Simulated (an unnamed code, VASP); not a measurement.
TiSi16 in VASP and in the unnamed code

```
Si Ti
1.0
     0.00000    5.43000    5.43000
     5.43000    0.00000    5.43000
     5.43000    5.43000    0.00000
Si Ti
16 1
Direct
  0.00400 0.00389 0.00410
  0.12498 0.12509 0.12495
  0.00397 0.00389 0.48796
  0.12843 0.12808 0.62174
  0.00396 0.48802 0.00398
  0.12841 0.62149 0.12866
  0.99554 0.50106 0.50159
  0.12837 0.62140 0.62133
  0.48796 0.00391 0.00402
  0.62162 0.12809 0.12868
  0.50137 0.99519 0.50160
  0.62150 0.12807 0.62149
  0.50136 0.50107 0.99579
  0.62126 0.62132 0.12857
  0.50134 0.50107 0.50153
  0.62490 0.62455 0.62515
  0.87493 0.87477 0.87507
```

Alike in both runs: functional PBE; dispersion D3(BJ); k mesh 2 × 2 × 2; occupations fermi-dirac, width 0.05 eV; no spin polarisation.

The unnamed code relaxed the structure, and its values are those at the end. VASP's run is a single point on that final structure, the one shown.

|  | VASP | unnamed code |
| --- | --- | --- |
| version | VASP 6.6.1 | unnamed code |
| potentials or method | VASP PAW PBE potentials, release 64 (Si, Ti_sv) | scalar-relativistic, plane waves, PAW |
| plane-wave cutoff (eV) | 520 | 420 |
| valence electrons in the cell | 76 | 76 |

VASP gave:

```
rms of the force components (eV/Å) : 0.008
```

Task: What did the unnamed code give for the same quantities?

Result: rms of the force components (eV/Å): 0.009.

The k mesh is coarse, so the values compare programs but aren't converged.

How long it took:

|  | VASP | unnamed code |
| --- | --- | --- |
| wall time | not given | 39 s |
| run on | 1 core | 1 thread |
| processor | AMD EPYC 9R45 (Zen 5) | Intel Xeon at 2.5 GHz (Skylake/Cascade Lake) |
| launch command | `mpirun -np 1 vasp_std > vasp.out` | `dft run input.yaml --threads 1 --pin off --max-ram 3072MiB --backend cpu --events-out ev --progress --plain --runs-dir out` |

Each time is that of a single run on a shared host, so it is rough. The unnamed code's time covers its whole relaxation, of 3 steps. The unnamed code was a development build.
